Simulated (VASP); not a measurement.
**WC: single point with PBEsol**

The system is WC.

```
W C
1.0
     2.95126    0.00000    0.00000
    -1.47563    2.46795    0.00000
     0.00000    0.00000    2.82900
W C
1 1
Direct
  0.00000 0.00000 0.00000
  0.66667 0.33333 0.50000
```

This cell differs from its parent crystal: strain +0.0175 x Voigt [1, -1, 0, 0, 0, 0].

* Program: VASP 6.6.1
* Task: single point
* Functional: PBEsol
* Potentials or basis: VASP PAW PBE potentials, release 64 (W_sv, C)
* Cutoff: 520 eV
* k mesh: 18 × 18 × 16
* Occupations: gaussian, width 0.15 eV
* Spin: no spin polarisation
* Dipole correction: no
* Further INCAR settings: ALGO = Normal; EDIFF = 1e-06; NBANDS = 16

```
Pressure               : 0.9 GPa
Largest force          : 0.214 eV/Å
Band gap on the k mesh : zero (bands 9 and 10 overlap by 1.21 eV)
```

Forces in eV/Å, atoms in the order of the input:
```
W    0.000  0.214  0.000
C    0.000 -0.214  0.000
```

Stress tensor (GPa, compression positive):
```
-7.84  0.00  0.00
 0.00  9.71  0.00
 0.00  0.00  0.83
```

Levels at points of the mesh, in eV from the Fermi level:
```tsv
k point	band 6	band 7	band 8	band 9	band 10	band 11	band 12	band 13
(0.00, 0.00, 0.00)	-4.39	-3.65	-3.07	0.10	3.19	3.34	5.53	5.83
(0.50, 0.00, 0.00)	-7.11	-3.67	-3.65	-0.35	2.45	4.38	5.10	6.94
(0.00, 0.50, 0.00)	-7.02	-3.65	-3.54	-0.66	2.17	4.61	4.98	6.85
(0.00, 0.00, 0.50)	-8.72	-2.10	-1.96	-0.95	-0.26	3.72	4.32	4.76
(0.50, 0.00, 0.50)	-6.50	-4.29	-4.13	0.18	4.35	5.38	6.78	9.24
(0.00, 0.50, 0.50)	-6.54	-4.64	-4.18	0.56	4.60	5.46	6.58	9.34
```

Wall time 87 s on 1 thread of Intel(R) Xeon(R) Platinum 8488C (Sapphire Rapids) (shared host), peak memory 0.36 GiB.

Caveat: the cell differs from its parent crystal (strain +0.0175 x Voigt [1, -1, 0, 0, 0, 0]); the stress differs along the axes, from -8 to 10 GPa; the PAW data sets were made with another functional, which shifts forces and pressure a little; spin-orbit coupling is left out, which moves the levels of the heavy elements.
